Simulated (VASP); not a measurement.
# Ru (Pm-3m) in VASP: a series of runs, part 2 of 2

VASP 6.6.1. The steps go on from the part before.

### Step 4. Relaxation of cell and atoms, PBE

This run uses another cell than the first one, of 16.79 Å³/atom, 1.034 times its volume.

The input, INCAR:

```
SYSTEM = Ru
PREC     = Accurate       ! precision mode
ENCUT    = 600            ! plane-wave cutoff, eV
EDIFF    = 1E-7           ! SCF threshold, eV
ISMEAR   = -1             ! smearing method
SIGMA    = 0.08           ! smearing width, eV
LREAL    = .False.        ! projectors in reciprocal space
LASPH    = .True.         ! aspherical terms in the spheres
NELM     = 100            ! most SCF steps
ALGO     = Normal         ! electronic algorithm
ISIF     = 3              ! what is computed and relaxed
LWAVE    = .False.        ! write WAVECAR
LCHARG   = .False.        ! write CHGCAR
GGA      = PE             ! functional
IBRION   = 2              ! ionic algorithm
NSW      = 100            ! ionic steps
EDIFFG   = -0.005         ! ionic threshold
```

The input, KPOINTS:

```
Automatic mesh
0
Gamma
  13 13 13
  0 0 0
```

The input, POSCAR:

```
Ru
1.0
    2.5604037480      0.0000000000      0.0000000000
    0.0000000000      2.5604037480      0.0000000000
    0.0000000000      0.0000000000      2.5604037480
Ru
1
Direct
    0.0000000000      0.0000000000      0.0000000000
```

Potentials or basis: VASP PAW PBE potentials, release 64 (Ru_pv).

On the command line:

```sh
cat potpaw_PBE.64/Ru_pv/POTCAR > POTCAR
mpirun -np 1 vasp_std > vasp.out
```

OUTCAR:

```text
SYSTEM = Ru
   PREC = Accurate
   ENCUT = 600
   EDIFF = 1E-7
   ISMEAR = -1
   LREAL = .False.
   LASPH = .True.
   NELM = 100
   ISIF = 3
   GGA = PE
   IBRION = 2
   NSW = 100
   EDIFFG = -0.005

 ion  position               nearest neighbor table
   1  0.000  0.000  0.000-

  LATTYP: Found a simple cubic cell.
 ALAT       =     2.5604037480

  Lattice vectors:

 A1 = (   2.5604037480,   0.0000000000,   0.0000000000)
 A2 = (   0.0000000000,   2.5604037480,   0.0000000000)
 A3 = (   0.0000000000,   0.0000000000,   2.5604037480)

Analysis of symmetry for initial positions (statically):
=====================================================================
 Subroutine PRICEL returns:
 Original cell was already a primitive cell.

 Routine SETGRP: Setting up the symmetry group for a
 simple cubic supercell.

 Subroutine GETGRP returns: Found 48 space group operations
 (whereof 48 operations were pure point group operations)
 out of a pool of 48 trial point group operations.

The static configuration has the point symmetry O_h .

Analysis of symmetry for dynamics (positions and initial velocities):
=====================================================================
 Subroutine PRICEL returns:
 Original cell was already a primitive cell.

 Routine SETGRP: Setting up the symmetry group for a
 simple cubic supercell.

 Subroutine GETGRP returns: Found 48 space group operations
 (whereof 48 operations were pure point group operations)
 out of a pool of 48 trial point group operations.

The dynamic configuration has the point symmetry O_h .

 Subroutine INISYM returns: Found 48 space group operations
 (whereof 48 operations are pure point group operations),
 and found     1 'primitive' translations

----------------------------------------------------------------------------------------

                                     Primitive cell

  volume of cell :      16.7852

  direct lattice vectors                    reciprocal lattice vectors
     2.560403748  0.000000000  0.000000000     0.390563403  0.000000000  0.000000000
     0.000000000  2.560403748  0.000000000     0.000000000  0.390563403  0.000000000
     0.000000000  0.000000000  2.560403748     0.000000000  0.000000000  0.390563403

  length of vectors
     2.560403748  2.560403748  2.560403748     0.390563403  0.390563403  0.390563403

  position of ions in fractional coordinates (direct lattice)
     0.000000000  0.000000000  0.000000000

  ion indices of the primitive-cell ions
   primitive index   ion index
                 1           1

----------------------------------------------------------------------------------------

 KPOINTS: Automatic mesh

Automatic generation of k-mesh.
 Grid dimensions read from file:
 generate k-points for:   13   13   13

 Generating k-lattice:

  Cartesian coordinates                     Fractional coordinates (reciprocal lattice)
     0.030043339  0.000000000  0.000000000     0.076923077  0.000000000  0.000000000
     0.000000000  0.030043339  0.000000000     0.000000000  0.076923077  0.000000000
     0.000000000  0.000000000  0.030043339     0.000000000  0.000000000  0.076923077

  Length of vectors
     0.030043339  0.030043339  0.030043339

  Shift w.r.t. Gamma in fractional coordinates (k-lattice)
     0.000000000  0.000000000  0.000000000

 Subroutine IBZKPT returns following result:
 ===========================================

 Found     84 irreducible k-points:

 Following reciprocal coordinates:
            Coordinates               Weight
  0.000000  0.000000  0.000000      1.000000
  0.076923  0.000000  0.000000      6.000000
  0.153846  0.000000  0.000000      6.000000
  0.230769  0.000000  0.000000      6.000000
  0.307692  0.000000  0.000000      6.000000
  0.384615  0.000000  0.000000      6.000000
[... 16 lines left out ...]
  0.307692  0.307692  0.000000     12.000000
  0.384615  0.307692  0.000000     24.000000
 [... further k-points ...]
   k-points           NKPTS =     84   k-points in BZ     NKDIM =     84   number of bands    NBANDS=     11
   number of dos      NEDOS =    301   number of ions     NIONS =      1
   total plane-waves  NPLWV =   8000
   dimension x,y,z NGX =    20 NGY =   20 NGZ =   20
   dimension x,y,z NGXF=    40 NGYF=   40 NGZF=   40
   ions per type =               1
   NGX,Y,Z   is equivalent  to a cutoff of  12.99, 12.99, 12.99 a.u.
   NGXF,Y,Z  is equivalent  to a cutoff of  25.97, 25.97, 25.97 a.u.
 SYSTEM =  Ru
   PREC   = accura    normal or accurate (medium, high low for compatibility)
   ISTART =      0    job   : 0-new  1-cont  2-samecut
   ICHARG =      2    charge: 1-file 2-atom 10-const
   ISPIN  =      1    spin polarized calculation?
   LNONCOLLINEAR =      F non collinear calculations
   LSORBIT =      F    spin-orbit coupling
   LASPH  =      T    aspherical Exc in radial PAW
   ENCUT  =  600.0 eV  44.10 Ry    6.64 a.u.   5.11  5.11  5.11*2*pi/ulx,y,z
   NELM   =    100;   NELMIN=  2; NELMDL= -5     # of ELM steps
   EDIFF  = 0.1E-06   stopping-criterion for ELM
   LREAL  =      F    real-space projection
   EDIFFG = -.5E-02   stopping-criterion for IOM
   NSW    =    100    number of steps for IOM
   IBRION =      2    ionic relax: 0-MD 1-quasi-New 2-CG
   NFREE  =      1    steps in history (QN), initial steepest desc. (CG)
   ISIF   =      3    stress and relaxation
   ISYM   =      2    0-nonsym 1-usesym 2-fastsym
   POTIM  = 0.5000    time-step for ionic-motion
   TEBEG  =    0.0;   TEEND  =   0.0 temperature during run
   PSTRESS=    0.0 pullay stress
   NELECT =      14.0000    total number of electrons
   NUPDOWN=      -1.0000    fix difference up-down
   EMIN   =  10.00;   EMAX   =-10.00  energy-range for DOS
   EFERMI =   0.00;   METHOD = LEGACY
   ISMEAR =    -1;   SIGMA  =   0.08  broadening in eV -4-tet -1-fermi 0-gaus
   EFERMI_NEDOS =   21; number of points for ismear=-14 and -15
   IALGO  =     38    algorithm
   IMIX   =      4    mixing-type and parameters
     AMIX     =   0.40;   BMIX     =  1.00
     AMIX_MAG =   1.60;   BMIX_MAG =  1.00
  volume/ion in A,a.u.               =      16.79       113.27
  Fermi-wavevector in a.u.,A,eV,Ry     =   1.541023  2.912111 32.310451  2.374751
  Thomas-Fermi vector in A             =   2.647027
   LORBIT       =      0    0 simple, 1 ext, 2 COOP (PROOUT), +10 PAW based schemes
   GGA     = PE    functional components
   LHFCALC =     F    Hartree Fock is set to
   AEXX    =    0.0000 exact exchange contribution
   IVDW    =     0    specifies the selected vdW correction
   LEPSILON=     F    determine dielectric tensor
   LRPA    =     F    only Hartree local field effects (RPA)
 conjugate gradient relaxation of ions
 non-spin polarized calculation
  energy-cutoff  :      600.00
  volume of cell :       16.79
 maximum number of plane-waves:       587
   NGX = 11   NGY = 11   NGZ = 11

--------------------------------------- Ionic step        1  -------------------------------------------

 number of electron      14.0000011 magnetization

 Free energy of the ion-electron system (eV)
  ---------------------------------------------------
  ext. energy  EPLUGINS =         0.00000000
  ---------------------------------------------------
  free energy    TOTEN  =        -8.07997843 eV

  energy without entropy =       -8.04734024  energy(sigma->0) =       -8.06365934

 E-fermi :   9.5746     XC(G=0): -12.6827

 val. band max:        9.5597384661   @ k =   0.3077   0.3077   0.0769
 cond. band min:       9.5962432965   @ k =   0.3846   0.0769   0.0000
 fundamental gap:      0.0365048304
 Fermi energy:         9.5746045565

 k-point     1 :       0.0000    0.0000    0.0000
  band No.  band energies     occupation
      1     -32.7950      2.00000
      2     -32.7950      2.00000
      3     -32.7950      2.00000
      4       2.7986      2.00000
      5       4.6732      2.00000
      6       4.6732      2.00000
      7      11.0382      0.00000
      8      11.0382      0.00000
      9      11.0382      0.00000
     10      20.5869      0.00000
     11      25.7806      0.00000
[... 529 lines left out ...]
  energy  without entropy=       -8.0852412472  energy(sigma->0) =       -8.09987919

--------------------------------------- Ionic step        7  -------------------------------------------

 number of electron      13.9999997 magnetization

 Free energy of the ion-electron system (eV)
  ---------------------------------------------------
  ext. energy  EPLUGINS =         0.00000000
  ---------------------------------------------------
  free energy    TOTEN  =        -8.11453991 eV

  energy without entropy =       -8.08534414  energy(sigma->0) =       -8.09994203

 E-fermi :  10.4786     XC(G=0): -13.0185

 val. band max:       10.4600468686   @ k =   0.3077   0.0769   0.0769
 cond. band min:      10.4847167762   @ k =   0.3846   0.0769   0.0000
 fundamental gap:      0.0246699076
 Fermi energy:        10.4785910575

 k-point     1 :       0.0000    0.0000    0.0000
  band No.  band energies     occupation
      1     -31.9241      2.00000
      2     -31.9241      2.00000
      3     -31.9241      2.00000
      4       3.3629      2.00000
      5       5.1693      2.00000
      6       5.1693      2.00000
      7      12.0871      0.00000
      8      12.0871      0.00000
      9      12.0871      0.00000
     10      21.4207      0.00000
     11      27.1193      0.00000
[... 350 lines left out ...]
  FREE ENERGIE OF THE ION-ELECTRON SYSTEM (eV)
  ---------------------------------------------------
  free  energy   TOTEN  =        -8.1145399143 eV

  energy  without entropy=       -8.0853441448  energy(sigma->0) =       -8.09994203

 reached required accuracy - stopping structural energy minimisation
```

Wall time 25 s (1 thread of Intel Xeon 6975P-C (Granite Rapids), shared host); peak memory 0.14 GiB.

Results:

```yaml
Free_energy: -8.1145 eV
Relaxed_volume: 15.85 Å³/atom
Relaxed_cell: a = 2.512 Å, b = 2.512 Å, c = 2.512 Å, α = 90.00°, β = 90.00°, γ = 90.00°
Space_group_after_relaxing_to_0.05_Å: Pm-3m (No. 221)
Energy_gained_by_relaxing: 34.6 meV/atom
Ionic_steps: 7
Pressure_after_relaxing: 0.0 GPa
Band_gap_on_the_k_mesh: zero (band 7 reaches 13.89 eV, above the bottom of band 8 at 9.55 eV)
```

The path:
```tsv
step	energy change (eV)	largest force (eV/Å)	pressure (GPa)	volume (Å³)
1	0.0000	0.0000	-11.13	16.79
2	0.1300	0.0000	33.95	14.11
3	-0.0345	0.0000	-0.49	15.88
4	-0.0346	0.0000	-0.08	15.85
5	-0.0346	0.0000	0.18	15.83
6	-0.0345	0.0000	-0.31	15.87
7	-0.0346	0.0000	0.01	15.85
```

Final structure:
```cif
data_structure
_symmetry_space_group_name_H-M 'P 1'
_symmetry_Int_Tables_number 1
_cell_length_a 2.5117
_cell_length_b 2.5117
_cell_length_c 2.5117
_cell_angle_alpha 90.000
_cell_angle_beta 90.000
_cell_angle_gamma 90.000
_cell_volume 15.85
loop_
_atom_site_label
_atom_site_type_symbol
_atom_site_fract_x
_atom_site_fract_y
_atom_site_fract_z
_atom_site_occupancy
Ru1 Ru 0.00000 0.00000 0.00000 1
```

Levels at points of the mesh, in eV from the Fermi level:
| k point | band 3 | band 4 | band 5 | band 6 | band 7 | band 8 | band 9 | band 10 | band 11 |
| --- | --- | --- | --- | --- | --- | --- | --- | --- | --- |
| (0.00, 0.00, 0.00) | -42.40 | -7.12 | -5.31 | -5.31 | 1.61 | 1.61 | 1.61 | 10.94 | 16.64 |

### Step 5. Overview

| task | cell | cutoff (eV) | gap on the mesh (eV) | pressure (GPa) |
| --- | --- | --- | --- | --- |
| single point | a = 2.532 Å, 1 atom | 520 | none | -5.1 |
| single point | a = 2.553 Å, 1 atom | 520 | none | -9.6 |
| relaxation of cell and atoms | relaxed from a = 2.560 Å, 1 atom | 600 | none | 0.0 |

Alike in all rows: level PBE; potentials or basis VASP PAW PBE potentials, release 64 (Ru_pv); no spin polarisation; k mesh 13 × 13 × 13; smearing fermi-dirac 0.08 eV.

Total energies depend on the potentials used, so only differences within one code and one set of settings carry meaning.
